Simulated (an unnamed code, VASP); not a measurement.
**One calculation of SnO2, two programs**

```
Sn O
1.0
     4.52235   -0.07877   -0.14030
    -0.07877    5.10463    0.32188
    -0.09437    0.21650    3.27119
Sn O
2 4
Direct
  0.00837 0.99950 0.99738
  0.48865 0.49590 0.48347
  0.29907 0.31369 0.01012
  0.20227 0.80688 0.50951
  0.69572 0.69342 0.99719
  0.80592 0.19062 0.50232
```

Change from the starting cell: all atoms moved at random (sigma 0.03 Å a component), cell strained at random (sigma 0.05).

Alike in both runs: task single point; functional r2SCAN; k mesh 6 × 6 × 8; occupations gaussian, width 0.05 eV; no spin polarisation.

|  | VASP | unnamed code |
| --- | --- | --- |
| version | VASP 6.6.1 | unnamed code |
| potentials or method | VASP PAW PBE potentials, release 64 (Sn_d, O) | scalar-relativistic, plane waves, PAW |
| plane-wave cutoff (eV) | 520 | 500 |
| valence electrons in the cell | 52 | 52 |

```csv
,VASP,unnamed code,unnamed code less VASP
gap on the k mesh at the Fermi level (eV),1.15,1.14,-0.008
least direct gap on the mesh (eV),1.15,1.14,-0.008
pressure (GPa),-4.1,-5.1,-0.98
"traceless stress, the component that is largest in VASP (GPa)",-11.59,-11.25,+0.337
rms of the force components (eV/Å),0.513,0.494,-0.0188
```

VASP's potentials were made for PBE, not for r2SCAN. Atom by atom the forces differ by 0.032 eV/Å (rms over components).

Cost of the runs:

|  | VASP | unnamed code |
| --- | --- | --- |
| wall time | not given | 71 s |
| run on | 1 core | 2 threads |
| processor | Intel Xeon Platinum 8559C (Emerald Rapids) | Intel Xeon at 2.5 GHz (Skylake/Cascade Lake) |
| launch command | `mpirun -np 1 vasp_std > vasp.out` | `dft run input.yaml --threads 2 --pin off --max-ram 5120MiB --backend cpu --events-out ev --progress --plain --runs-dir out` |

Each run was timed once on a shared host, so it is rough. A run may also have computed things that aren't shown. The unnamed code was a development build.
